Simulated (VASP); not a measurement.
# FeSi2 (P4/mmm) in VASP: further runs

FeSi2 is run at these levels: PBEsol; tasks: relaxation of shape and atoms at fixed volume, relaxation of the atoms.

Everything below comes from runs of VASP 6.6.1. Logs are shortened: lines on timing, memory, paths and dates and some standing lists are left out, and cuts for length are marked.

## Step 1: The cell of the first run

Symmetry: P4/mmm, No. 123, tetragonal system. The conventional cell has a = 2.770 Å, b = 2.770 Å, c = 5.243 Å, α = 90.00°, β = 90.00°, γ = 90.00°. Fe (site symmetry 4/mmm) has 8 Si at 2.42 Å and 4 Fe at 2.77 Å within 3.2 Å. Si (site symmetry 4mm) has 6 Si at 2.41 to 2.83 Å and 4 Fe at 2.42 Å within 3.2 Å.

## Step 2: Relaxation of shape and atoms at fixed volume, PBEsol (13.41 Å³/atom)

File INCAR:

```
PREC = Accurate ; ENCUT = 600
EDIFF = 1E-6 ; ISMEAR = 0
SIGMA = 0.1 ; LREAL = F
LASPH = T ; NELM = 80
ALGO = Normal ; ISIF = 4
LWAVE = F ; LCHARG = F
GGA = PS ; IBRION = 2
NSW = 50 ; EDIFFG = -0.01
```

File KPOINTS:

```
regular mesh
0
Gamma
  16 16 8
```

File POSCAR:

```
FeSi2
1.0
    2.7701773792      0.0000000000      0.0000000000
    0.0000000000      2.7701773792      0.0000000000
    0.0000000000      0.0000000000      5.2426729068
Fe Si
1 2
Direct
    0.0000000000      0.0000000000      0.0000000000
    0.5000000000      0.5000000000      0.2699954467
    0.5000000000      0.5000000000      0.7300045533
```

Potentials or basis: VASP PAW PBE potentials, release 64 (Fe, Si).

Run with:

```console
cat potpaw_PBE.64/Fe/POTCAR potpaw_PBE.64/Si/POTCAR > POTCAR
mpirun -np 1 vasp_std > vasp.out
```

OUTCAR:

```text
PREC = Accurate
   ENCUT = 600
   EDIFF = 1E-6
   ISMEAR = 0
   LREAL = F
   LASPH = T
   NELM = 80
   ISIF = 4
   GGA = PS
   IBRION = 2
   NSW = 50
   EDIFFG = -0.01

 ion  position               nearest neighbor table
   1  0.000  0.000  0.000-   2 2.42   3 2.42   2 2.42   3 2.42   2 2.42   3 2.42   2 2.42   3 2.42

   2  0.500  0.500  0.270-   3 2.41   1 2.42   1 2.42   1 2.42   1 2.42   3 2.83
   3  0.500  0.500  0.730-   2 2.41   1 2.42   1 2.42   1 2.42   1 2.42   2 2.83

  LATTYP: Found a simple tetragonal cell.
 ALAT       =     2.7701773792
 C/A-ratio  =     1.8925405088

  Lattice vectors:

 A1 = (   2.7701773792,   0.0000000000,   0.0000000000)
 A2 = (   0.0000000000,   2.7701773792,   0.0000000000)
 A3 = (   0.0000000000,   0.0000000000,   5.2426729068)

Analysis of symmetry for initial positions (statically):
=====================================================================
 Subroutine PRICEL returns:
 Original cell was already a primitive cell.

 Routine SETGRP: Setting up the symmetry group for a
 simple tetragonal supercell.

 Subroutine GETGRP returns: Found 16 space group operations
 (whereof 16 operations were pure point group operations)
 out of a pool of 16 trial point group operations.

The static configuration has the point symmetry D_4h.

Analysis of symmetry for dynamics (positions and initial velocities):
=====================================================================
 Subroutine PRICEL returns:
 Original cell was already a primitive cell.

 Routine SETGRP: Setting up the symmetry group for a
 simple tetragonal supercell.

 Subroutine GETGRP returns: Found 16 space group operations
 (whereof 16 operations were pure point group operations)
 out of a pool of 16 trial point group operations.

The dynamic configuration has the point symmetry D_4h.

 Subroutine INISYM returns: Found 16 space group operations
 (whereof 16 operations are pure point group operations),
 and found     1 'primitive' translations

----------------------------------------------------------------------------------------

                                     Primitive cell

  volume of cell :      40.2317

  direct lattice vectors                    reciprocal lattice vectors
     2.770177379  0.000000000  0.000000000     0.360987714  0.000000000  0.000000000
     0.000000000  2.770177379  0.000000000     0.000000000  0.360987714  0.000000000
     0.000000000  0.000000000  5.242672907     0.000000000  0.000000000  0.190742398

  length of vectors
     2.770177379  2.770177379  5.242672907     0.360987714  0.360987714  0.190742398

  position of ions in fractional coordinates (direct lattice)
     0.000000000  0.000000000  0.000000000
     0.500000000  0.500000000  0.269995447
     0.500000000  0.500000000  0.730004553

  ion indices of the primitive-cell ions
   primitive index   ion index
                 1           1
                 2           2
                 3           3

----------------------------------------------------------------------------------------

 KPOINTS: regular mesh

Automatic generation of k-mesh.
 Grid dimensions read from file:
 generate k-points for:   16   16    8

 Generating k-lattice:

  Cartesian coordinates                     Fractional coordinates (reciprocal lattice)
     0.022561732  0.000000000  0.000000000     0.062500000  0.000000000  0.000000000
     0.000000000  0.022561732  0.000000000     0.000000000  0.062500000  0.000000000
     0.000000000  0.000000000  0.023842800     0.000000000  0.000000000  0.125000000

  Length of vectors
     0.022561732  0.022561732  0.023842800

  Shift w.r.t. Gamma in fractional coordinates (k-lattice)
     0.000000000  0.000000000  0.000000000

 Subroutine IBZKPT returns following result:
 ===========================================

 Found    225 irreducible k-points:

 Following reciprocal coordinates:
            Coordinates               Weight
  0.000000  0.000000  0.000000      1.000000
  0.062500  0.000000  0.000000      4.000000
  0.125000  0.000000  0.000000      4.000000
  0.187500  0.000000  0.000000      4.000000
  0.250000  0.000000  0.000000      4.000000
  0.312500  0.000000  0.000000      4.000000
[... 16 lines left out ...]
  0.437500  0.125000  0.000000      8.000000
  0.500000  0.125000  0.000000      4.000000
 [... further k-points ...]
   k-points           NKPTS =    225   k-points in BZ     NKDIM =    225   number of bands    NBANDS=     12
   number of dos      NEDOS =    301   number of ions     NIONS =      3
   total plane-waves  NPLWV =  24192
   dimension x,y,z NGX =    24 NGY =   24 NGZ =   42
   dimension x,y,z NGXF=    48 NGYF=   48 NGZF=   84
   ions per type =               1   2
   NGX,Y,Z   is equivalent  to a cutoff of  14.40, 14.40, 13.32 a.u.
   NGXF,Y,Z  is equivalent  to a cutoff of  28.81, 28.81, 26.64 a.u.
 SYSTEM =  unknown system
   PREC   = accura    normal or accurate (medium, high low for compatibility)
   ISTART =      0    job   : 0-new  1-cont  2-samecut
   ICHARG =      2    charge: 1-file 2-atom 10-const
   ISPIN  =      1    spin polarized calculation?
   LNONCOLLINEAR =      F non collinear calculations
   LSORBIT =      F    spin-orbit coupling
   LASPH  =      T    aspherical Exc in radial PAW
   ENCUT  =  600.0 eV  44.10 Ry    6.64 a.u.   5.53  5.53 10.47*2*pi/ulx,y,z
   NELM   =     80;   NELMIN=  2; NELMDL= -5     # of ELM steps
   EDIFF  = 0.1E-05   stopping-criterion for ELM
   LREAL  =      F    real-space projection
   EDIFFG = -.1E-01   stopping-criterion for IOM
   NSW    =     50    number of steps for IOM
   IBRION =      2    ionic relax: 0-MD 1-quasi-New 2-CG
   NFREE  =      1    steps in history (QN), initial steepest desc. (CG)
   ISIF   =      4    stress and relaxation
   ISYM   =      2    0-nonsym 1-usesym 2-fastsym
   POTIM  = 0.5000    time-step for ionic-motion
   TEBEG  =    0.0;   TEEND  =   0.0 temperature during run
   PSTRESS=    0.0 pullay stress
   NELECT =      16.0000    total number of electrons
   NUPDOWN=      -1.0000    fix difference up-down
   EMIN   =  10.00;   EMAX   =-10.00  energy-range for DOS
   EFERMI =   0.00;   METHOD = LEGACY
   ISMEAR =     0;   SIGMA  =   0.10  broadening in eV -4-tet -1-fermi 0-gaus
   EFERMI_NEDOS =   21; number of points for ismear=-14 and -15
   IALGO  =     38    algorithm
   IMIX   =      4    mixing-type and parameters
     AMIX     =   0.40;   BMIX     =  1.00
     AMIX_MAG =   1.60;   BMIX_MAG =  1.00
  volume/ion in A,a.u.               =      13.41        90.50
  Fermi-wavevector in a.u.,A,eV,Ry     =   1.203905  2.275050 19.720108  1.449387
  Thomas-Fermi vector in A             =   2.339645
   LORBIT       =      0    0 simple, 1 ext, 2 COOP (PROOUT), +10 PAW based schemes
   GGA     = PS    functional components
   LHFCALC =     F    Hartree Fock is set to
   AEXX    =    0.0000 exact exchange contribution
   IVDW    =     0    specifies the selected vdW correction
   LEPSILON=     F    determine dielectric tensor
   LRPA    =     F    only Hartree local field effects (RPA)
 conjugate gradient relaxation of ions
 non-spin polarized calculation
 Gauss-broadening in eV      SIGMA  =   0.10
  energy-cutoff  :      600.00
  volume of cell :       40.23
 maximum number of plane-waves:      1366
 NGX is ok and might be reduce to    24
   NGX = 11   NGY = 11   NGZ = 21

--------------------------------------- Ionic step        1  -------------------------------------------

 number of electron      16.0000000 magnetization

 Free energy of the ion-electron system (eV)
  ---------------------------------------------------
  ext. energy  EPLUGINS =         0.00000000
  ---------------------------------------------------
  free energy    TOTEN  =       -21.77373866 eV

  energy without entropy =      -21.76714195  energy(sigma->0) =      -21.77044031

------------------------ aborting loop because EDIFF is reached ----------------------------------------

  FORCE on cell =-STRESS in cart. coord.  units (eV):
  Direction    XX          YY          ZZ          XY          YZ          ZX
  --------------------------------------------------------------------------------------
  -------------------------------------------------------------------------------------
  Total       -3.6652913     -3.6652913     -3.8984758      0.0000000      0.0000000      0.0000000
  in kB     -145.9658142   -145.9658142   -155.2521062      0.0000000      0.0000000      0.0000000
  external PRESSURE =    -149.0612449 kB  Pullay stress =       0.0000000 kB

 VOLUME and BASIS-vectors are now :
 -----------------------------------------------------------------------------
  energy-cutoff  :      600.00
  volume of cell :       40.23
      direct lattice vectors                 reciprocal lattice vectors
     2.770177379  0.000000000  0.000000000     0.360987714  0.000000000  0.000000000
     0.000000000  2.770177379  0.000000000     0.000000000  0.360987714  0.000000000
     0.000000000  0.000000000  5.242672907     0.000000000  0.000000000  0.190742398
[... 75 lines left out ...]
 POSITION                                       TOTAL-FORCE (eV/Angst)
 -----------------------------------------------------------------------------------
      0.00000      0.00000      5.22939         0.000000      0.000000      0.000000
      1.38685      1.38685      1.40469         0.000000      0.000000      0.008967
      1.38685      1.38685      3.82470        -0.000000     -0.000000     -0.008967
 -----------------------------------------------------------------------------------
    total drift:                               -0.000000      0.000000      0.000000

  FREE ENERGIE OF THE ION-ELECTRON SYSTEM (eV)
  ---------------------------------------------------
  free  energy   TOTEN  =       -21.7751102785 eV

  energy  without entropy=      -21.7685325241  energy(sigma->0) =      -21.77182140

--------------------------------------- Ionic step        4  -------------------------------------------

 number of electron      16.0000000 magnetization

 Free energy of the ion-electron system (eV)
  ---------------------------------------------------
  ext. energy  EPLUGINS =         0.00000000
  ---------------------------------------------------
  free energy    TOTEN  =       -21.77512459 eV

  energy without entropy =      -21.76856454  energy(sigma->0) =      -21.77184456

 E-fermi :   8.8427     XC(G=0): -11.6875

 val. band max:        8.8421727526   @ k =   0.4375   0.4375   0.2500
 cond. band min:       8.8533999544   @ k =   0.5000   0.4375   0.0000
 fundamental gap:      0.0112272018
 Fermi energy:         8.8427086716

 k-point     1 :       0.0000    0.0000    0.0000
  band No.  band energies     occupation
      1      -4.4359      2.00000
      2       0.0926      2.00000
      3       1.4341      2.00000
      4       5.6249      2.00000
      5       7.4476      2.00000
      6       7.4476      2.00000
      7       7.4615      2.00000
      8       8.1871      2.00000
      9      12.8669      0.00000
     10      12.8669      0.00000
     11      15.1903      0.00000
     12      15.8823      0.00000

 k-point     2 :       0.0625    0.0000    0.0000
  band No.  band energies     occupation
      1      -4.3621      2.00000
      2       0.1460      2.00000
      3       1.5044      2.00000
      4       5.6202      2.00000
      5       7.3882      2.00000
      6       7.4543      2.00000
      7       7.4616      2.00000
      8       8.1208      2.00000
      9      12.1230      0.00000
     10      12.9739      0.00000
     11      15.2710      0.00000
     12      15.9601      0.00000
[... 316 lines left out ...]
 k-point    24 :       0.5000    0.1250    0.0000
  band No.  band energies     occupation
      1      -0.5966      2.00000
      2       1.6895      2.00000
      3       2.4363      2.00000
      4       4.5786      2.00000
      5       5.2406      2.00000
      6       6.2896      2.00000
      7       6.9799      2.00000
      8       8.1502      2.00000
      9       8.9351      0.19121
     10       9.9951      0.00000
     11      11.1746      0.00000
     12      13.7397      0.00000

 [... further k-points ...]

------------------------ aborting loop because EDIFF is reached ----------------------------------------

  FORCE on cell =-STRESS in cart. coord.  units (eV):
  Direction    XX          YY          ZZ          XY          YZ          ZX
  --------------------------------------------------------------------------------------
  -------------------------------------------------------------------------------------
  Total       -3.6641570     -3.6641570     -3.6548368      0.0000000      0.0000000     -0.0000000
  in kB     -145.9206432   -145.9206432   -145.5494770      0.0000000      0.0000000     -0.0000000
  external PRESSURE =    -145.7969211 kB  Pullay stress =       0.0000000 kB

 VOLUME and BASIS-vectors are now :
 -----------------------------------------------------------------------------
  energy-cutoff  :      600.00
  volume of cell :       40.23
      direct lattice vectors                 reciprocal lattice vectors
     2.774504978  0.000000000  0.000000000     0.360424655  0.000000000 -0.000000000
     0.000000000  2.774504978  0.000000000     0.000000000  0.360424655  0.000000000
     0.000000000  0.000000000  5.226330899    -0.000000000  0.000000000  0.191338822

 POSITION                                       TOTAL-FORCE (eV/Angst)
 -----------------------------------------------------------------------------------
      0.00000      0.00000      0.00000         0.000000      0.000000      0.000000
      1.38725      1.38725      1.40421        -0.000000      0.000000     -0.001981
      1.38725      1.38725      3.82212         0.000000     -0.000000      0.001981
 -----------------------------------------------------------------------------------
    total drift:                               -0.000000      0.000000      0.000000

  FREE ENERGIE OF THE ION-ELECTRON SYSTEM (eV)
  ---------------------------------------------------
  free  energy   TOTEN  =       -21.7751245875 eV

  energy  without entropy=      -21.7685645360  energy(sigma->0) =      -21.77184456

 reached required accuracy - stopping structural energy minimisation
```

Wall time 2.6 min (1 thread of Intel Xeon Platinum 8259CL at 2.50GHz (Skylake/Cascade Lake), shared host); peak memory 0.28 GiB.

Results:

- Free energy: -21.7751 eV
- Energy gained by relaxing: 0.5 meV/atom
- Ionic steps: 4
- Pressure after relaxing: -14.6 GPa
- Band gap on the k mesh: zero (bands 8 and 9 overlap by 0.21 eV)

Step by step:
| step | energy change (eV) | largest force (eV/Å) | pressure (GPa) | volume (Å³) |
| --- | --- | --- | --- | --- |
| 1 | 0.0000 | 0.1479 | -14.91 | 40.23 |
| 2 | -0.0014 | 0.0067 | -14.62 | 40.23 |
| 3 | -0.0014 | 0.0090 | -14.54 | 40.23 |
| 4 | -0.0014 | 0.0020 | -14.58 | 40.23 |

Final structure:
```xyz
3
Lattice="2.7745 0.0000 0.0000 0.0000 2.7745 0.0000 0.0000 0.0000 5.2263" Properties=species:S:1:pos:R:3 pbc="T T T"
Fe    0.0000    0.0000    0.0000
Si    1.3873    1.3873    1.4042
Si    1.3873    1.3873    3.8221
```

Levels at points of the mesh, in eV from the Fermi level:
```csv
k point,band 6,band 7,band 8,band 9,band 10,band 11
"(0.00, 0.00, 0.00)",-1.40,-1.38,-0.66,4.02,4.02,6.35
"(0.50, 0.00, 0.00)",-2.80,-1.96,-1.01,0.11,1.17,2.25
"(0.50, 0.50, 0.00)",-3.22,-1.94,-0.26,0.06,2.44,3.06
"(0.00, 0.00, 0.50)",-1.44,-1.44,-0.66,2.29,5.05,5.05
"(0.50, 0.00, 0.50)",-2.13,-1.95,-1.02,0.43,2.19,4.42
"(0.50, 0.50, 0.50)",-3.19,-1.55,0.06,0.53,0.53,1.45
```

Caveat: the PAW data sets were made with another functional, which shifts forces and pressure a little; the run has no spin polarisation. Spin polarisation is off, so any magnetic state and its effect on volume and gap are missing.

## Step 3: Relaxation of the atoms, PBEsol (equal strain along all axes, cell held: +1.0 %)

File INCAR:

```
PREC = Accurate ; ENCUT = 520
EDIFF = 1E-6 ; ISMEAR = 0
SIGMA = 0.1 ; LREAL = False
LASPH = True ; NELM = 80
ALGO = Normal ; ISIF = 2
LWAVE = False ; LCHARG = False
GGA = PS ; IBRION = 2
NSW = 60 ; EDIFFG = -0.008
```

File KPOINTS:

```
Automatic mesh
0
Gamma
  16 16 8
```

File POSCAR:

```
FeSi2
1.0
    2.7030443887      0.0000000000      0.0000000000
    0.0000000000      2.7030443887      0.0000000000
    0.0000000000      0.0000000000      5.1574259957
Fe Si
1 2
Direct
    0.0000000000      0.0000000000      0.0000000000
    0.5000000000      0.5000000000      0.2719321965
    0.5000000000      0.5000000000      0.7280678035
```

Potentials or basis: VASP PAW PBE potentials, release 64 (Fe, Si).

Run with:

```console
cat potpaw_PBE.64/Fe/POTCAR potpaw_PBE.64/Si/POTCAR > POTCAR
mpirun -np 1 vasp_std > vasp.out
```

It took 3.2 min on 1 thread of Oxide Virtual Turin-like, shared host; peak memory 0.2 GiB.

Results (log left out):

```yaml
Free_energy: -21.9371 eV
Energy_gained_by_relaxing: 0.1 meV/atom
Ionic_steps: 3
Pressure_after_relaxing: -5.2 GPa
Band_gap_on_the_k_mesh: zero (bands 8 and 9 overlap by 0.35 eV)
```

Stress tensor (GPa, compression positive):
```
-4.82  0.00  0.00
 0.00 -4.82  0.00
 0.00  0.00 -6.00
```

Step by step:
| step | energy change (eV) | largest force (eV/Å) | pressure (GPa) |
| --- | --- | --- | --- |
| 1 | 0.0000 | 0.1090 | -5.34 |
| 2 | -0.0003 | 0.0452 | -5.20 |
| 3 | -0.0004 | 0.0001 | -5.21 |

Final structure:
```cif
data_structure
_symmetry_space_group_name_H-M 'P 1'
_symmetry_Int_Tables_number 1
_cell_length_a 2.7030
_cell_length_b 2.7030
_cell_length_c 5.1574
_cell_angle_alpha 90.000
_cell_angle_beta 90.000
_cell_angle_gamma 90.000
_cell_volume 37.68
loop_
_atom_site_label
_atom_site_type_symbol
_atom_site_fract_x
_atom_site_fract_y
_atom_site_fract_z
_atom_site_occupancy
Fe1 Fe 0.00000 0.00000 0.00000 1
Si1 Si 0.50000 0.50000 0.27121 1
Si2 Si 0.50000 0.50000 0.72879 1
```

Levels at points of the mesh, in eV from the Fermi level:
| k point | band 4 | band 5 | band 6 | band 7 | band 8 | band 9 | band 10 | band 11 | band 12 |
| --- | --- | --- | --- | --- | --- | --- | --- | --- | --- |
| (0.00, 0.00, 0.00) | -3.49 | -1.61 | -1.48 | -1.48 | -0.63 | 4.46 | 4.46 | 6.39 | 7.11 |
| (0.50, 0.00, 0.00) | -4.41 | -3.76 | -3.09 | -2.03 | -1.07 | 0.10 | 1.36 | 2.26 | 7.92 |
| (0.50, 0.50, 0.00) | -4.38 | -4.38 | -3.25 | -2.18 | 0.15 | 0.27 | 2.56 | 2.99 | 2.99 |
| (0.00, 0.00, 0.50) | -3.47 | -2.34 | -1.52 | -1.52 | -0.63 | 2.41 | 5.59 | 5.59 | 6.38 |
| (0.50, 0.00, 0.50) | -6.15 | -3.11 | -2.37 | -2.02 | -1.08 | 0.56 | 2.30 | 4.72 | 4.90 |
| (0.50, 0.50, 0.50) | -4.57 | -3.26 | -3.26 | -1.74 | 0.15 | 0.40 | 0.40 | 1.21 | 2.67 |

Caveat: the cell differs from its parent crystal (equal strain along all axes, cell held: +1.0 %); the PAW data sets were made with another functional, which shifts forces and pressure a little; the run has no spin polarisation. Spin polarisation is off, so any magnetic state and its effect on volume and gap are missing.

The gap in the log of VASP goes by the Fermi energy; the results here count the filled bands.